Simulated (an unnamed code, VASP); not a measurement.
# LuH6N3: VASP beside the unnamed code

```
Lu N H
1.0
    13.81000    0.00000    0.00000
     0.00000   14.55000    0.00000
     0.00000    0.00000    9.66000
Lu N H
1 3 6
Cartesian
  6.5579 7.2811 4.7764
  8.6753 7.2777 4.5963
  9.3102 8.0759 4.6165
  9.2756 6.4586 4.5000
  5.5050 9.1088 5.0348
  4.5000 9.2274 5.1637
  5.8922 10.0524 5.0566
  5.5058 5.4345 4.7848
  4.5002 5.2877 4.8734
  5.9095 4.5000 4.7173
```

Alike in both runs: task single point; functional PBE; k mesh 1 × 1 × 1; occupations gaussian, width 0.01 eV; no spin polarisation.

|  | VASP | unnamed code |
| --- | --- | --- |
| version | VASP 6.6.1 | unnamed code |
| potentials or method | VASP PAW PBE potentials, release 64 (Lu, N_h, H_h) | scalar-relativistic, plane waves, PAW |
| plane-wave cutoff (eV) | 1000 | 420 |
| valence electrons in the cell | 46 | 46 |

VASP gave:

```
gap on the k mesh at the Fermi level (eV) : 3.03
rms of the force components (eV/Å)        : 0.047
```

Problem. Estimate the unnamed code's values.

Solution. gap on the k mesh at the Fermi level (eV): 3.04; rms of the force components (eV/Å): 0.069.

With one functional, cell and mesh, what is left measures potentials, basis and numerics.

Neither program's run includes spin-orbit coupling.

Cost of the runs:

- unnamed code: 3.7 s of wall time on 2 threads of an Intel Xeon 6975P-C (Granite Rapids), started by `dft run input.yaml --threads 2 --pin off --max-ram 5120MiB --backend cpu --events-out ev --progress --plain --runs-dir out`.

Each time is that of a single run on a host shared with other jobs, which can slow it. A time includes anything else that the run computed. The unnamed code was a development build. These times show the scale of the cost.
